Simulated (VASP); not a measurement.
Here is a VASP 6.6.1 calculation.

Contents of INCAR:

```
  PREC = Accurate
  ENCUT = 600
  EDIFF = 1E-7
  ISMEAR = 0
  SIGMA = 0.1
  LREAL = False
  LASPH = True
  NELM = 60
  ALGO = Normal
  ISIF = 3
  LWAVE = False
  LCHARG = False
  GGA = PE
  IBRION = 2
  NSW = 90
  EDIFFG = -0.04
```

Contents of KPOINTS:

```
Automatic mesh
0
Gamma
  6 6 6
```

Contents of POSCAR:

```
BeB2N
1.0
    3.5758383309     -1.5512126663      0.0000000000
    3.5758383309      1.5512126663      0.0000000000
   -0.1528594458      0.0000000000      2.6947758980
Be B N
1 2 1
Direct
    0.0000000000      0.0000000000      0.0000000000
    0.0000000000      0.5000000000      0.5000000000
    0.5000000000      0.0000000000      0.5000000000
    0.5000000000      0.5000000000      0.5000000000
```

Potentials or basis: VASP PAW PBE potentials, release 64 (Be, B, N).

Launch:

```sh
$ cat potpaw_PBE.64/Be/POTCAR potpaw_PBE.64/B/POTCAR potpaw_PBE.64/N/POTCAR > POTCAR
$ mpirun -np 1 vasp_std > vasp.out
```

(1) Estimate the relaxed volume.

(2) Predict the relaxed cell.

## Answers

(1) 7.32 Å³/atom.

(2) a = 3.874 Å, b = 3.874 Å, c = 2.657 Å, α = 91.40°, β = 91.40°, γ = 47.31°.

Caveat: the k points lie up to 0.39 Å⁻¹ apart in the final cell.

The PBE cell relaxation behind this (4 atoms in its input) took 3.2 min of wall time on one MPI rank of AMD EPYC 7R13. The host was shared with other jobs.
